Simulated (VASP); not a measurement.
# GaP in VASP: notebook, part 2 of 2

VASP 6.6.1.

**3. Relaxation of the atoms, PBE+D3(BJ) (layers slid over each other)**

INCAR

```
PREC     = Accurate       # precision mode
ENCUT    = 450            # plane-wave cutoff, eV
EDIFF    = 1E-7           # SCF threshold, eV
ISMEAR   = 0              # smearing method
SIGMA    = 0.05           # smearing width, eV
LREAL    = F              # projectors in reciprocal space
LASPH    = T              # aspherical terms in the spheres
NELM     = 120            # most SCF steps
ALGO     = Normal         # electronic algorithm
ISIF     = 2              # what is computed and relaxed
LWAVE    = F              # write WAVECAR
LCHARG   = F              # write CHGCAR
LDIPOL   = T            
IDIPOL   = 3            
DIPOL    = 0.5 0.5 0.359
GGA      = PE             # functional
IVDW     = 12             # dispersion correction
IBRION   = 2              # ionic algorithm
NSW      = 40             # ionic steps
EDIFFG   = -0.003         # ionic threshold
GGA_COMPAT= F            
NELMIN   = 4            
NELMDL   = -8
```

KPOINTS

```
regular mesh
0
Gamma
  9 9 1
```

POSCAR

```
GaP
1.0
    3.8810983029      0.0000000000      0.0000000000
   -1.9405491515      3.3611297249      0.0000000000
    0.0000000000      0.0000000000     18.2908062858
Ga P
2 2
Selective dynamics
Direct
    0.3333333333      0.6666666667      0.2716661749  F F T
    0.3333333333      1.6666666667      0.4704250505  F F T
    0.6666666667      0.3333333333      0.2460252397  F F F
    0.6666666667      1.3333333333      0.4466974650  F F T
```

Potentials or basis: VASP PAW PBE potentials, release 64 (Ga_d, P).

Command:

```sh
cat potpaw_PBE.64/Ga_d/POTCAR potpaw_PBE.64/P/POTCAR > POTCAR
mpirun -np 1 vasp_std > vasp.out
```

OUTCAR:

```text
PREC = Accurate
   ENCUT = 450
   EDIFF = 1E-7
   ISMEAR = 0
   LREAL = F
   LASPH = T
   NELM = 120
   ISIF = 2
   GGA = PE
   IVDW = 12
   IBRION = 2
   NSW = 40
   EDIFFG = -0.003
   NELMIN = 4
   NELMDL = -8
 IVDW          = 12

 ion  position               nearest neighbor table
   1  0.333  0.667  0.272-   3 2.29   3 2.29   3 2.29
   2  0.333  0.667  0.470-   4 2.28   4 2.28   4 2.28
   3  0.667  0.333  0.246-   1 2.29   1 2.29   1 2.29
   4  0.667  0.333  0.447-   2 2.28   2 2.28   2 2.28

  LATTYP: Found a hexagonal cell.
 ALAT       =     3.8810983029
 C/A-ratio  =     4.7127912921

  Lattice vectors:

 A1 = (   3.8810983029,   0.0000000000,   0.0000000000)
 A2 = (  -1.9405491515,   3.3611297249,   0.0000000000)
 A3 = (   0.0000000000,   0.0000000000,  18.2908062858)

Analysis of symmetry for initial positions (statically):
=====================================================================
 Subroutine PRICEL returns:
 Original cell was already a primitive cell.

 Routine SETGRP: Setting up the symmetry group for a
 hexagonal supercell.

 Subroutine GETGRP returns: Found  6 space group operations
 (whereof  6 operations were pure point group operations)
 out of a pool of 24 trial point group operations.

The static configuration has the point symmetry C_3v.

Analysis of symmetry for dynamics (positions and initial velocities):
=====================================================================
 Subroutine PRICEL returns:
 Original cell was already a primitive cell.

 Routine SETGRP: Setting up the symmetry group for a
 hexagonal supercell.

 Subroutine GETGRP returns: Found  6 space group operations
 (whereof  6 operations were pure point group operations)
 out of a pool of 24 trial point group operations.

The dynamic configuration has the point symmetry C_3v.

Analysis of constrained symmetry for selective dynamics:
=====================================================================
 Subroutine PRICEL returns:
 Original cell was already a primitive cell.

 Routine SETGRP: Setting up the symmetry group for a
 hexagonal supercell.

 Subroutine GETGRP returns: Found  6 space group operations
 (whereof  6 operations were pure point group operations)
 out of a pool of 24 trial point group operations.

The constrained configuration has the point symmetry C_3v.

 Subroutine INISYM returns: Found  6 space group operations
 (whereof  6 operations are pure point group operations),
 and found     1 'primitive' translations

----------------------------------------------------------------------------------------

                                     Primitive cell

  volume of cell :     238.6013

  direct lattice vectors                    reciprocal lattice vectors
     3.881098303  0.000000000  0.000000000     0.257659024  0.148759507  0.000000000
    -1.940549151  3.361129725  0.000000000     0.000000000  0.297519014  0.000000000
     0.000000000  0.000000000 18.290806286     0.000000000  0.000000000  0.054672275

  length of vectors
     3.881098303  3.881098303 18.290806286     0.297519014  0.297519014  0.054672275

  position of ions in fractional coordinates (direct lattice)
     0.333333333  0.666666667  0.271666175
     0.333333333  0.666666667  0.470425050
[... 58 lines left out ...]
 SYSTEM =  unknown system
   PREC   = accura    normal or accurate (medium, high low for compatibility)
   ISTART =      0    job   : 0-new  1-cont  2-samecut
   ICHARG =      2    charge: 1-file 2-atom 10-const
   ISPIN  =      1    spin polarized calculation?
   LNONCOLLINEAR =      F non collinear calculations
   LSORBIT =      F    spin-orbit coupling
   LASPH  =      T    aspherical Exc in radial PAW
   ENCUT  =  450.0 eV  33.07 Ry    5.75 a.u.   6.71  6.71 31.64*2*pi/ulx,y,z
   NELM   =    120;   NELMIN=  4; NELMDL= -8     # of ELM steps
   EDIFF  = 0.1E-06   stopping-criterion for ELM
   LREAL  =      F    real-space projection
   EDIFFG = -.3E-02   stopping-criterion for IOM
   NSW    =     40    number of steps for IOM
   IBRION =      2    ionic relax: 0-MD 1-quasi-New 2-CG
   NFREE  =      1    steps in history (QN), initial steepest desc. (CG)
   ISIF   =      2    stress and relaxation
   ISYM   =      2    0-nonsym 1-usesym 2-fastsym
   POTIM  = 0.5000    time-step for ionic-motion
   TEBEG  =    0.0;   TEEND  =   0.0 temperature during run
   PSTRESS=    0.0 pullay stress
   NELECT =      36.0000    total number of electrons
   NUPDOWN=      -1.0000    fix difference up-down
   EMIN   =  10.00;   EMAX   =-10.00  energy-range for DOS
   EFERMI =   0.00;   METHOD = LEGACY
   ISMEAR =     0;   SIGMA  =   0.05  broadening in eV -4-tet -1-fermi 0-gaus
   EFERMI_NEDOS =   21; number of points for ismear=-14 and -15
   IALGO  =     38    algorithm
   IMIX   =      4    mixing-type and parameters
     AMIX     =   0.40;   BMIX     =  1.00
     AMIX_MAG =   1.60;   BMIX_MAG =  1.00
  volume/ion in A,a.u.               =      59.65       402.54
  Fermi-wavevector in a.u.,A,eV,Ry     =   0.871535  1.646962 10.334617  0.759573
  Thomas-Fermi vector in A             =   1.990656
   LORBIT       =      0    0 simple, 1 ext, 2 COOP (PROOUT), +10 PAW based schemes
   GGA     = PE    functional components
   LHFCALC =     F    Hartree Fock is set to
   AEXX    =    0.0000 exact exchange contribution
   IVDW    =    12    specifies the selected vdW correction
   LEPSILON=     F    determine dielectric tensor
   LRPA    =     F    only Hartree local field effects (RPA)
 conjugate gradient relaxation of ions
 non-spin polarized calculation
 Gauss-broadening in eV      SIGMA  =   0.05
  energy-cutoff  :      450.00
  volume of cell :      238.60
 maximum number of plane-waves:      5223
 NGX is ok and might be reduce to    28
   NGX = 13   NGY = 13   NGZ = 63

--------------------------------------- Ionic step        1  -------------------------------------------

 number of electron      35.9999980 magnetization

 Free energy of the ion-electron system (eV)
  ---------------------------------------------------
  ext. energy  EPLUGINS =         0.00000000
  ---------------------------------------------------
  free energy    TOTEN  =       -16.26972174 eV

  energy without entropy =      -16.26972153  energy(sigma->0) =      -16.26972163

------------------------ aborting loop because EDIFF is reached ----------------------------------------

 Edisp (eV)   -0.76193

 E8    (eV) :    -0.3353
[... 111 lines left out ...]
  FREE ENERGIE OF THE ION-ELECTRON SYSTEM (eV)
  ---------------------------------------------------
  free  energy   TOTEN  =       -17.0663265567 eV

  energy  without entropy=      -17.0663265567  energy(sigma->0) =      -17.06632656

 vacuum level on the upper side and lower side of the slab       (xc-potential included)        -0.030         0.013

 dipolmoment           0.000000      0.000000      0.000055 electrons x Angstroem

[... ionic steps 4 to 27 ...]

--------------------------------------- Ionic step       28  -------------------------------------------

 number of electron      35.9999984 magnetization

------------------------ aborting loop because EDIFF is reached ----------------------------------------
[... 79 lines left out ...]
--------------------------------------- Ionic step       30  -------------------------------------------

 number of electron      35.9999985 magnetization

 dipolmoment           0.000000      0.000000     -0.000254 electrons x Angstroem

 Free energy of the ion-electron system (eV)
  ---------------------------------------------------
  ext. energy  EPLUGINS =         0.00000000
  ---------------------------------------------------
  free energy    TOTEN  =       -16.49030240 eV

  energy without entropy =      -16.49030240  energy(sigma->0) =      -16.49030240

 E-fermi :  -1.2602     XC(G=0):  -4.3135

 val. band max:       -1.5323832612   @ k =   0.3333   0.3333   0.0000
 cond. band min:      -0.2491691707   @ k =   0.0000   0.0000   0.0000
 fundamental gap:      1.2832140905
 Fermi energy:        -1.2602032793

 k-point     1 :       0.0000    0.0000    0.0000
  band No.  band energies     occupation
      1     -16.4047      2.00000
      2     -16.4041      2.00000
      3     -16.2722      2.00000
      4     -16.2722      2.00000
      5     -16.2720      2.00000
      6     -16.2720      2.00000
[... 289 lines left out ...]
     21       3.4288      0.00000
     22       4.2062      0.00000

------------------------ aborting loop because EDIFF is reached ----------------------------------------

 vacuum level on the upper side and lower side of the slab       (xc-potential included)        -0.070        -0.131

 Edisp (eV)   -0.66542

 E8    (eV) :    -0.2872

  FORCE on cell =-STRESS in cart. coord.  units (eV):
  Direction    XX          YY          ZZ          XY          YZ          ZX
  --------------------------------------------------------------------------------------
  -------------------------------------------------------------------------------------
  Total      -0.34097    -0.34097    -0.05389     0.00000     0.00000     0.00000
  in kB      -2.28956    -2.28956    -0.36184     0.00000     0.00000     0.00000
  external pressure =       -1.65 kB  Pullay stress =        0.00 kB
[... 19 lines left out ...]
  FREE ENERGIE OF THE ION-ELECTRON SYSTEM (eV)
  ---------------------------------------------------
  free  energy   TOTEN  =       -17.1557246871 eV

  energy  without entropy=      -17.1557246871  energy(sigma->0) =      -17.15572469

 reached required accuracy - stopping structural energy minimisation

 vacuum level on the upper side and lower side of the slab         3.032         2.950
```

Wall time 36 min (1 thread of Intel Xeon Platinum 8259CL at 2.50GHz (Skylake/Cascade Lake), shared host); peak memory 0.34 GiB.

What came out:

- Free energy: -17.1557 eV
- Energy gained by relaxing: 31.0 meV/atom
- Ionic steps: 30
- Band gap on the k mesh: 1.28 eV (least direct gap 1.58 eV)
- Dispersion energy per atom: -0.166 eV

The path:
| step | energy change (eV) | largest force on free atoms (eV/Å) | pressure (GPa) |
| --- | --- | --- | --- |
| 1 | 0.0000 | 0.2941 | 0.06 |
| 2 | -0.0099 | 0.2640 | 0.07 |
| 3 | -0.0347 | 0.2202 | 0.08 |
| 4 | -0.0665 | 0.1505 | 0.12 |
| 5 | -0.0867 | 0.1108 | 0.17 |
| 6 | -0.0873 | 0.1071 | 0.17 |
| 7 | -0.0878 | 0.1023 | 0.18 |
| 8 | -0.0887 | 0.0964 | 0.18 |
| 9 | -0.0948 | 0.1020 | 0.16 |
| 10 | -0.0962 | 0.1450 | -0.09 |
| 11 | -0.1002 | 0.1202 | 0.12 |
| 12 | -0.1045 | 0.1360 | 0.04 |
| 13 | -0.1151 | 0.0275 | -0.17 |
| 14 | -0.1151 | 0.0289 | -0.17 |
| 15 | -0.1157 | 0.0234 | -0.17 |
| 16 | -0.1171 | 0.0373 | -0.16 |
| 17 | -0.1177 | 0.0689 | -0.15 |
| 18 | -0.1179 | 0.0580 | -0.15 |
| 19 | -0.1181 | 0.0553 | -0.15 |
| 20 | -0.1187 | 0.0535 | -0.14 |
| 21 | -0.1198 | 0.0573 | -0.13 |
| 22 | -0.1210 | 0.0650 | -0.10 |
| 23 | -0.1198 | 0.0832 | -0.03 |
| 24 | -0.1212 | 0.0684 | -0.08 |
| 25 | -0.1223 | 0.0562 | -0.10 |
| 26 | -0.1237 | 0.0271 | -0.14 |
| 27 | -0.1228 | 0.0522 | -0.22 |
| 28 | -0.1241 | 0.0062 | -0.16 |
| 29 | -0.1241 | 0.0047 | -0.17 |
| 30 | -0.1241 | 0.0016 | -0.16 |

Final structure:
```xyz
4
Lattice="3.8811 0.0000 0.0000 -1.9405 3.3611 0.0000 0.0000 0.0000 18.2908" Properties=species:S:1:pos:R:3 pbc="T T T"
Ga    0.0000    2.2408    4.0955
Ga    0.0000    2.2408    8.9461
P     1.9405    1.1204    4.5000
P     1.9405    1.1204    8.5413
```

Levels at points of the mesh, in eV from the valence-band top:
| k point | band 14 | band 15 | band 16 | band 17 | band 18 | band 19 | band 20 | band 21 | band 22 |
| --- | --- | --- | --- | --- | --- | --- | --- | --- | --- |
| (0.00, 0.00, 0.00) | -2.33 | -0.79 | -0.79 | -0.75 | -0.75 | 1.28 | 1.57 | 3.26 | 3.79 |

Caveat: the cell differs from its parent crystal (layers slid over each other).
